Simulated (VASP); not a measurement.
# Al2Ru (Fddd) in VASP: further runs

Runs on Al2Ru. Level: PBEsol. Tasks: vibrations by perturbation theory.

Everything below comes from runs of VASP 6.6.1. Logs are shortened: lines on timing, memory, paths and dates and some standing lists are left out, and cuts for length are marked.

### Step 1. The cell of the first run

Symmetry: Fddd, No. 70, orthorhombic system. The conventional cell has a = 4.701 Å, b = 7.976 Å, c = 8.770 Å, α = 90.00°, β = 90.00°, γ = 90.00°. Al (site symmetry 2) has 5 Ru at 2.57 to 2.72 Å and 9 Al at 2.59 to 3.19 Å within 3.4 Å. Ru (site symmetry 222) has 10 Al at 2.57 to 2.72 Å and 4 Ru at 3.19 Å within 3.4 Å.

### Step 2. Vibrations by perturbation theory, PBEsol

File INCAR:

```
ALGO     = Normal         # electronic algorithm
EDIFF    = 1E-8           # SCF threshold, eV
ENCUT    = 520            # plane-wave cutoff, eV
GGA      = PS             # functional
IBRION   = 8              # ionic algorithm
ISIF     = 2              # what is computed and relaxed
ISMEAR   = 0              # smearing method
KPAR     = 4            
LASPH    = T              # aspherical terms in the spheres
LCHARG   = T              # write CHGCAR
LREAL    = F              # projectors in reciprocal space
LWAVE    = F              # write WAVECAR
NBANDS   = 29             # bands
NELM     = 100            # most SCF steps
NSW      = 1              # ionic steps
PREC     = Accurate       # precision mode
SIGMA    = 0.01           # smearing width, eV
```

File KPOINTS:

```
k-points
0
Gamma
  10 10 10
```

File POSCAR:

```
Al2Ru
1.0
    0.0000000000      3.9878165647      4.3849680812
    2.3506283830      0.0000000000      4.3849680812
    2.3506283830      3.9878165647      0.0000000000
Al Ru
4 2
Direct
    0.0789308005      0.4210691995      0.0789308005
    0.4210691995      0.0789308005      0.4210691995
    0.1710691995      0.8289308005      0.1710691995
    0.8289308005      0.1710691995      0.8289308005
    0.7500000000      0.7500000000      0.7500000000
    0.5000000000      0.5000000000      0.5000000000
```

Potentials or basis: VASP PAW PBE potentials, release 64 (Al, Ru_pv).

Launch:

```
cat potpaw_PBE.64/Al/POTCAR potpaw_PBE.64/Ru_pv/POTCAR > POTCAR
mpirun -np 4 vasp_std > vasp.out
```

OUTCAR:

```text
EDIFF = 1E-8
   ENCUT = 520
   GGA = PS
   IBRION = 8
   ISIF = 2
   ISMEAR = 0
   LASPH = T
   LREAL = F
   NELM = 100
   NSW = 1
   PREC = Accurate

 ion  position               nearest neighbor table
   1  0.079  0.421  0.079-   6 2.57   6 2.57   3 2.59   3 2.59   5 2.62   2 2.67   2 2.67   5 2.72
                             5 2.72   2 2.73   4 3.19   4 3.19   4 3.19   4 3.19
   2  0.421  0.079  0.421-   6 2.57   6 2.57   4 2.59   4 2.59   5 2.62   1 2.67   1 2.67   5 2.72
                             5 2.72   1 2.73   3 3.19   3 3.19   3 3.19   3 3.19
   3  0.171  0.829  0.171-   5 2.57   5 2.57   1 2.59   1 2.59   6 2.62   4 2.67   4 2.67   6 2.72
                             6 2.72   4 2.73   2 3.19   2 3.19   2 3.19   2 3.19
   4  0.829  0.171  0.829-   5 2.57   5 2.57   2 2.59   2 2.59   6 2.62   3 2.67   3 2.67   6 2.72
                             6 2.72   3 2.73   1 3.19   1 3.19   1 3.19   1 3.19
   5  0.750  0.750  0.750-   4 2.57   3 2.57   4 2.57   3 2.57   1 2.62   2 2.62   2 2.72   2 2.72
                             1 2.72   1 2.72   6 3.19   6 3.19   6 3.19   6 3.19
   6  0.500  0.500  0.500-   1 2.57   2 2.57   1 2.57   2 2.57   3 2.62   4 2.62   3 2.72   3 2.72
                             4 2.72   4 2.72   5 3.19   5 3.19   5 3.19   5 3.19

  LATTYP: Found a face centered orthorhombic cell.
 ALAT       =     4.7012567660
 B/A-ratio  =     1.6964895828
 C/A-ratio  =     1.8654450499

  Lattice vectors:

 A1 = (   0.0000000000,   3.9878165647,   4.3849680812)
 A2 = (   2.3506283830,   0.0000000000,   4.3849680812)
[... 1035 lines left out ...]

 SECOND DERIVATIVES (NOT SYMMETRIZED)
 ------------------------------------
               1X          1Y          1Z          2X          2Y          2Z          3X          3Y          3Z          4X          4Y          4Z          5X          5Y          5Z          6X          6Y          6Z
  1X   -10.303889    0.000000   -0.504666    4.970382    0.000000   -0.180136    1.482224    0.000000    3.152138    0.132780    0.000000   -0.017916    1.395848    0.000000   -0.374321    2.322655    0.000000   -2.075100
  1Y     0.000000   -8.298597    0.000000    0.000000    3.941784    0.000000    0.000000    0.179580    0.000000    0.000000    0.370483    0.000000    0.000000    2.462564    0.000000    0.000000    1.344188    0.000000
  1Z    -0.504698    0.000000  -11.359772    0.179777    0.000000   -0.986347    3.151123    0.000000    6.147234    0.017720    0.000000    0.676361   -1.253179    0.000000    1.229759   -1.590744    0.000000    4.292765
  2X     4.970382    0.000000    0.180136  -10.303889    0.000000    0.504666    0.132780    0.000000    0.017916    1.482224    0.000000   -3.152138    1.395848    0.000000    0.374321    2.322655    0.000000    2.075100
  2Y     0.000000    3.941784    0.000000    0.000000   -8.298597    0.000000    0.000000    0.370483    0.000000    0.000000    0.179580    0.000000    0.000000    2.462564    0.000000    0.000000    1.344188    0.000000
  2Z    -0.179777    0.000000   -0.986347    0.504698    0.000000  -11.359772   -0.017720    0.000000    0.676361   -3.151123    0.000000    6.147234    1.253179    0.000000    1.229759    1.590744    0.000000    4.292765
  3X     1.482224    0.000000    3.152138    0.132780    0.000000   -0.017916  -10.303889    0.000000   -0.504666    4.970382    0.000000   -0.180136    2.322655    0.000000   -2.075100    1.395848    0.000000   -0.374321
  3Y     0.000000    0.179580    0.000000    0.000000    0.370483    0.000000    0.000000   -8.298597    0.000000    0.000000    3.941784    0.000000    0.000000    1.344188    0.000000    0.000000    2.462564    0.000000
  3Z     3.151123    0.000000    6.147234    0.017720    0.000000    0.676361   -0.504698    0.000000  -11.359772    0.179777    0.000000   -0.986347   -1.590744    0.000000    4.292765   -1.253179    0.000000    1.229759
  4X     0.132780    0.000000    0.017916    1.482224    0.000000   -3.152138    4.970382    0.000000    0.180136  -10.303889    0.000000    0.504666    2.322655    0.000000    2.075100    1.395848    0.000000    0.374321
  4Y     0.000000    0.370483    0.000000    0.000000    0.179580    0.000000    0.000000    3.941784    0.000000    0.000000   -8.298597    0.000000    0.000000    1.344188    0.000000    0.000000    2.462564    0.000000
  4Z    -0.017720    0.000000    0.676361   -3.151123    0.000000    6.147234   -0.179777    0.000000   -0.986347    0.504698    0.000000  -11.359772    1.590744    0.000000    4.292765    1.253179    0.000000    1.229759
  5X     1.396046    0.000000   -1.251534    1.396046    0.000000    1.251534    2.321457    0.000000   -1.593461    2.321457    0.000000    1.593461  -10.129807    0.000000    0.000000    2.694802    0.000000    0.000000
  5Y     0.000000    2.464714    0.000000    0.000000    2.464714    0.000000    0.000000    1.345300    0.000000    0.000000    1.345300    0.000000    0.000000  -13.769154    0.000000    0.000000    6.149127    0.000000
  5Z    -0.373165    0.000000    1.229894    0.373165    0.000000    1.229894   -2.075466    0.000000    4.296490    2.075466    0.000000    4.296490    0.000000    0.000000  -16.169256    0.000000    0.000000    5.116487
  6X     2.321457    0.000000   -1.593461    2.321457    0.000000    1.593461    1.396046    0.000000   -1.251534    1.396046    0.000000    1.251534    2.694802    0.000000    0.000000  -10.129807    0.000000    0.000000
  6Y     0.000000    1.345300    0.000000    0.000000    1.345300    0.000000    0.000000    2.464714    0.000000    0.000000    2.464714    0.000000    0.000000    6.149127    0.000000    0.000000  -13.769154    0.000000
  6Z    -2.075466    0.000000    4.296490    2.075466    0.000000    4.296490   -0.373165    0.000000    1.229894    0.373165    0.000000    1.229894    0.000000    0.000000    5.116487    0.000000    0.000000  -16.169256

 Eigenvectors and eigenvalues of the dynamical matrix
 ----------------------------------------------------

   1 f  =   14.115938 THz    88.693057 2PiTHz  470.857022 cm-1    58.378804 meV
             X         Y         Z           dx          dy          dz
      1.175314  0.629523  2.192484    -0.283549   -0.000000   -0.410359
      1.175314  3.358293  2.192484     0.283549   -0.000000   -0.410359
      2.350628  1.364385  4.384968     0.283549   -0.000000    0.410359
      2.350628  6.611248  4.384968    -0.283549   -0.000000    0.410359
      3.525943  5.981725  6.577452    -0.000000    0.000000   -0.049098
      2.350628  3.987817  4.384968    -0.000000    0.000000    0.049098
[... 145 lines left out ...]
  18 f/i=    0.001540 THz     0.009679 2PiTHz    0.051384 cm-1     0.006371 meV
             X         Y         Z           dx          dy          dz
      1.175314  0.629523  2.192484     0.000023   -0.000000    0.295061
      1.175314  3.358293  2.192484    -0.000023   -0.000000    0.295061
      2.350628  1.364385  4.384968     0.000023   -0.000000    0.295061
      2.350628  6.611248  4.384968    -0.000023   -0.000000    0.295061
      3.525943  5.981725  6.577452    -0.000000   -0.000000    0.570857
      2.350628  3.987817  4.384968    -0.000000   -0.000000    0.570857

--------------------------------------------------------------------------------------------------------

 ELASTIC MODULI CONTR FROM IONIC RELAXATION (kBar)
 Direction    XX          YY          ZZ          XY          YZ          ZX
 --------------------------------------------------------------------------------
 XX        -210.3434     -0.3220     57.8152      0.0000      0.0000      0.0000
 YY          -0.3220     -0.0005      0.0885      0.0000      0.0000      0.0000
 ZZ          57.8152      0.0885    -15.8911     -0.0000     -0.0000     -0.0000
 XY           0.0000      0.0000     -0.0000   -191.4090      0.0000     -0.0000
 YZ           0.0000      0.0000     -0.0000      0.0000   -290.2530      0.0000
 ZX           0.0000      0.0000     -0.0000     -0.0000      0.0000   -362.7139
 --------------------------------------------------------------------------------
```

OSZICAR:

```text
N       E                     dE             d eps       ncg     rms          rms(c)
DAV:   1     0.292031669128E+03    0.29203E+03   -0.21476E+04 10558   0.131E+03
DAV:   2    -0.320341269441E+02   -0.32407E+03   -0.31290E+03 10695   0.350E+02
DAV:   3    -0.425260268123E+02   -0.10492E+02   -0.10348E+02 12088   0.604E+01
DAV:   4    -0.426524569874E+02   -0.12643E+00   -0.12631E+00 11618   0.651E+00
[... 118 lines left out ...]
RMM:  15    -0.691598828104E+00   -0.16665E-07   -0.24647E-08 35380   0.674E-05    0.308E-06
RMM:  16    -0.691598862618E+00   -0.34515E-07   -0.99877E-09 31684   0.504E-05    0.507E-06
RMM:  17    -0.691598842572E+00    0.20047E-07   -0.72190E-09 30996   0.393E-05    0.408E-06
RMM:  18    -0.691598853299E+00   -0.10727E-07   -0.37977E-09 29335   0.311E-05    0.250E-06
RMM:  19    -0.691598859639E+00   -0.63398E-08   -0.19604E-09 28415   0.264E-05    0.173E-06
 Linear response finished
```

Run time: 43 min. Hardware: 4 MPI ranks of Intel Xeon Platinum 8124M at 3.00GHz (Skylake/Cascade Lake), shared host; peak memory 2.1 GiB.

Results:

```
Highest phonon frequency at Γ : 471 cm⁻¹
```

Phonon frequencies in cm⁻¹ (negative: imaginary):
| q point | frequencies |
| --- | --- |
| (0.000, 0.000, 0.000) | 0 0 0 133 180 207 225 243 245 245 268 299 348 354 382 392 415 471 |

Caveat: the PAW data sets were made with another functional, which shifts forces and pressure a little.

### Step 3. Vibrations by perturbation theory, PBEsol (13.98 Å³/atom)

This run uses another cell than the first one, of 13.98 Å³/atom.

File INCAR:

```
SYSTEM = Al2Ru
PREC = Accurate
ENCUT = 520
EDIFF = 1E-8
ISMEAR = 0
SIGMA = 0.01
LREAL = .False.
LASPH = .True.
NELM = 100
ALGO = Normal
ISIF = 2
LWAVE = .False.
LCHARG = .False.
GGA = PS
NBANDS = 29
IBRION = 8
NSW = 1
KPAR = 4
```

File KPOINTS:

```
regular mesh
0
Gamma
  10 10 10
  0 0 0
```

File POSCAR:

```
Al2Ru
1.0
    0.0000000000      4.0183932347      4.4089283807
    2.3664660528      0.0000000000      4.4089283807
    2.3664660528      4.0183932347      0.0000000000
Al Ru
4 2
Direct
    0.0786061586      0.4213938414      0.0786061586
    0.4213938414      0.0786061586      0.4213938414
    0.1713938414      0.8286061586      0.1713938414
    0.8286061586      0.1713938414      0.8286061586
    0.7500000000      0.7500000000      0.7500000000
    0.5000000000      0.5000000000      0.5000000000
```

Potentials or basis: VASP PAW PBE potentials, release 64 (Al, Ru_pv).

Launch:

```
cat potpaw_PBE.64/Al/POTCAR potpaw_PBE.64/Ru_pv/POTCAR > POTCAR
mpirun -np 4 vasp_std > vasp.out
```

OUTCAR:

```text
SYSTEM = Al2Ru
   PREC = Accurate
   ENCUT = 520
   EDIFF = 1E-8
   ISMEAR = 0
   LREAL = .False.
   LASPH = .True.
   NELM = 100
   ISIF = 2
   GGA = PS
   IBRION = 8
   NSW = 1

 ion  position               nearest neighbor table
   1  0.079  0.421  0.079-   6 2.58   6 2.58   3 2.61   3 2.61   5 2.64   2 2.68   2 2.68   5 2.74
                             5 2.74   2 2.75   4 3.21   4 3.21   4 3.21   4 3.21
   2  0.421  0.079  0.421-   6 2.58   6 2.58   4 2.61   4 2.61   5 2.64   1 2.68   1 2.68   5 2.74
                             5 2.74   1 2.75   3 3.21   3 3.21   3 3.21   3 3.21
   3  0.171  0.829  0.171-   5 2.58   5 2.58   1 2.61   1 2.61   6 2.64   4 2.68   4 2.68   6 2.74
                             6 2.74   4 2.75   2 3.21   2 3.21   2 3.21   2 3.21
   4  0.829  0.171  0.829-   5 2.58   5 2.58   2 2.61   2 2.61   6 2.64   3 2.68   3 2.68   6 2.74
                             6 2.74   3 2.75   1 3.21   1 3.21   1 3.21   1 3.21
   5  0.750  0.750  0.750-   4 2.58   3 2.58   4 2.58   3 2.58   1 2.64   2 2.64   2 2.74   2 2.74
                             1 2.74   1 2.74   6 3.21   6 3.21   6 3.21   6 3.21
   6  0.500  0.500  0.500-   1 2.58   2 2.58   1 2.58   2 2.58   3 2.64   4 2.64   3 2.74   3 2.74
                             4 2.74   4 2.74   5 3.21   5 3.21   5 3.21   5 3.21
[... 1064 lines left out ...]
  6X     2.223043    0.000000   -1.419402    2.223043    0.000000    1.419402    1.145395    0.000000   -1.218551    1.145395    0.000000    1.218551    2.565313    0.000000    0.000000   -9.302189    0.000000    0.000000
  6Y     0.000000    1.328596    0.000000    0.000000    1.328596    0.000000    0.000000    2.162320    0.000000    0.000000    2.162320    0.000000    0.000000    5.855545    0.000000    0.000000  -12.837377    0.000000
  6Z    -1.881607    0.000000    3.958967    1.881607    0.000000    3.958967   -0.369800    0.000000    1.226794    0.369800    0.000000    1.226794    0.000000    0.000000    4.793591    0.000000    0.000000  -15.165115

 Eigenvectors and eigenvalues of the dynamical matrix
 ----------------------------------------------------

   1 f  =   13.746813 THz    86.373775 2PiTHz  458.544331 cm-1    56.852226 meV
             X         Y         Z           dx          dy          dz
      1.183233  0.631741  2.204464    -0.286083    0.000000   -0.408807
      1.183233  3.386652  2.204464     0.286083    0.000000   -0.408807
      2.366466  1.377456  4.408928     0.286083    0.000000    0.408807
      2.366466  6.659331  4.408928    -0.286083    0.000000    0.408807
      3.549699  6.027590  6.613393     0.000000   -0.000000   -0.045464
      2.366466  4.018393  4.408928     0.000000   -0.000000    0.045464
[... 145 lines left out ...]
  18 f/i=    0.001686 THz     0.010593 2PiTHz    0.056238 cm-1     0.006973 meV
             X         Y         Z           dx          dy          dz
      1.183233  0.631741  2.204464     0.000021   -0.000000    0.295071
      1.183233  3.386652  2.204464    -0.000021   -0.000000    0.295071
      2.366466  1.377456  4.408928     0.000021   -0.000000    0.295071
      2.366466  6.659331  4.408928    -0.000021   -0.000000    0.295071
      3.549699  6.027590  6.613393    -0.000000   -0.000000    0.570847
      2.366466  4.018393  4.408928    -0.000000   -0.000000    0.570847

--------------------------------------------------------------------------------------------------------

 ELASTIC MODULI CONTR FROM IONIC RELAXATION (kBar)
 Direction    XX          YY          ZZ          XY          YZ          ZX
 --------------------------------------------------------------------------------
 XX        -226.1225      1.0172     63.4151      0.0000      0.0000      0.0000
 YY           1.0172     -0.0046     -0.2853     -0.0000     -0.0000     -0.0000
 ZZ          63.4151     -0.2853    -17.7845     -0.0000     -0.0000     -0.0000
 XY           0.0000     -0.0000     -0.0000   -196.5279     -0.0000      0.0000
 YZ           0.0000     -0.0000     -0.0000     -0.0000   -274.3915      0.0000
 ZX           0.0000     -0.0000     -0.0000      0.0000      0.0000   -341.4088
 --------------------------------------------------------------------------------
```

Run time: 40 min. Hardware: 4 MPI ranks of Intel Xeon Platinum 8124M at 3.00GHz (Skylake/Cascade Lake), shared host; peak memory 2.1 GiB.

Results:

```
Highest phonon frequency at Γ : 459 cm⁻¹
```

Phonon frequencies in cm⁻¹ (negative: imaginary):
```csv
q point,frequencies
"(0.000, 0.000, 0.000)",0 0 0 127 171 204 219 232 234 237 261 287 336 341 370 381 404 459
```

Caveat: the cell stands under pressure or tension, which shifts response properties; the PAW data sets were made with another functional, which shifts forces and pressure a little.
